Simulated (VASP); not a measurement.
**Ti3O4: single point with PBE**

Ti3O4:

```
Ti O
1.0
     4.07815    0.00000    0.00000
    -2.03908    3.53178    0.00000
     0.00000    0.00000    5.76324
Ti O
3 4
Direct
  0.50000 0.00000 0.89320
  0.00000 0.50000 0.89320
  0.50000 0.50000 0.89320
  0.50000 0.00000 0.52391
  0.00000 0.50000 0.52391
  0.50000 0.50000 0.52391
  0.00000 0.00000 0.33690
```

The cell was built from a structure type or drawn by symmetry, and may not be a known phase.

| Quantity | Value |
| --- | --- |
| Program | VASP 6.6.1 |
| Task | single point |
| Functional | PBE |
| Potentials or basis | VASP PAW PBE potentials, release 64 (Ti_sv, O) |
| Cutoff | 600 eV |
| k mesh | 6 × 6 × 4 |
| Occupations | gaussian, width 0.1 eV |
| Spin | collinear spin |
| Starting moments | [1.0, 1.0, 1.0, 0.0, 0.0, 0.0, 0.0] μB |
| Dipole correction | no |
| Further INCAR settings | ALGO = Normal; EDIFF = 1e-06; NBANDS = 43 |

| Property | Result |
| --- | --- |
| Pressure | 29.9 GPa |
| Largest force | 4.143 eV/Å |
| Band gap on the k mesh | zero (filled and empty bands overlap) |
| Net moment | 0.00 μB per cell |
| Valence electrons inside the program's atomic spheres | Ti 11.24; O 4.70, 4.63 (each value once) |

Forces in eV/Å, atoms in the order of the input:
```
Ti   0.000  0.000 -0.735
Ti   0.000  0.000 -0.735
Ti   0.000  0.000 -0.735
O    0.000  0.000  2.116
O    0.000  0.000  2.116
O    0.000  0.000  2.116
O    0.000  0.000 -4.143
```

Stress tensor (GPa, compression positive):
```
 62.67   0.00   0.00
  0.00  62.67   0.00
  0.00   0.00 -35.51
```

Levels at points of the mesh, in eV from the Fermi level:
Spin up:
| k point | band 28 | band 29 | band 30 | band 31 | band 32 | band 33 |
| --- | --- | --- | --- | --- | --- | --- |
| (0.00, 0.00, 0.00) | -1.80 | -1.18 | -1.18 | 0.52 | 0.52 | 0.71 |
| (0.50, 0.00, 0.00) | -1.30 | -1.03 | -0.06 | -0.03 | 0.52 | 0.72 |
| (0.00, 0.00, 0.50) | -1.49 | -0.49 | -0.49 | -0.15 | -0.15 | 1.11 |
| (0.50, 0.00, 0.50) | -1.24 | -0.64 | -0.38 | 0.21 | 0.76 | 0.95 |
Spin down:
```
           k point  band 28  band 29  band 30  band 31  band 32  band 33
(0.00, 0.00, 0.00)    -1.80    -1.18    -1.18     0.52     0.52     0.71
(0.50, 0.00, 0.00)    -1.30    -1.03    -0.06    -0.03     0.52     0.72
(0.00, 0.00, 0.50)    -1.49    -0.49    -0.49    -0.15    -0.15     1.11
(0.50, 0.00, 0.50)    -1.25    -0.65    -0.38     0.21     0.76     0.95
```

Wall time 9.4 min on 1 thread of Intel Xeon 8259CL, with other jobs on the host, peak memory 0.36 GiB.

Caveat: atoms lie so close that the PAW spheres overlap strongly, which falsifies energies and pressures; the cell stands under pressure; semilocal functionals often make such compounds metallic where correlation or magnetic order opens a gap, which also shifts bond lengths; forces of over 1 eV/Å act on the atoms, so gaps and moduli don't describe the material at rest.
